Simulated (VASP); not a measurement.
A run of VASP 6.6.1:

File INCAR:

```
PREC = Accurate
ENCUT = 520
EDIFF = 1E-6
ISMEAR = 0
SIGMA = 0.15
LREAL = False
LASPH = True
NELM = 100
ALGO = Fast
ISIF = 2
LWAVE = False
LCHARG = False
NBANDS = 26
ISYM = 0
```

File KPOINTS:

```
Automatic mesh
0
Gamma
  22 22 4
```

Contents of POSCAR:

```
C
1.0
   -1.2227748566      2.1167364796      0.0000000000
   -1.2227748566     -2.1167364796      0.0000000000
   -0.6113874283      1.0583682398     13.4706447952
C
8
Direct
    0.8541982410      0.0833017590      0.1250000000
    0.6041982410      0.0833017590      0.6250000000
   -0.0208017590      0.5833017590      0.8750000000
    0.2291982410      0.5833017590      0.3750000000
   -0.3541982410      0.9166982410      0.8750000000
   -0.1041982410      0.9166982410      0.3750000000
    0.5208017590      0.4166982410      0.1250000000
    0.2708017590      0.4166982410      0.6250000000
```

Potentials or basis: VASP PAW LDA potentials, release 64 (C).

Run with:

```console
$ cat potpaw_LDA.64/C/POTCAR > POTCAR
$ mpirun -np 1 vasp_std > vasp.out
```

Hardware: 1 thread of Oxide Virtual Turin-like Processor (shared host).

How long does it take, and how much memory?

Run time: 45 min on 1 thread of Oxide Virtual Turin-like Processor, on a shared host, peak memory 1 GiB. Counts: scf iterations 17, k points 972.
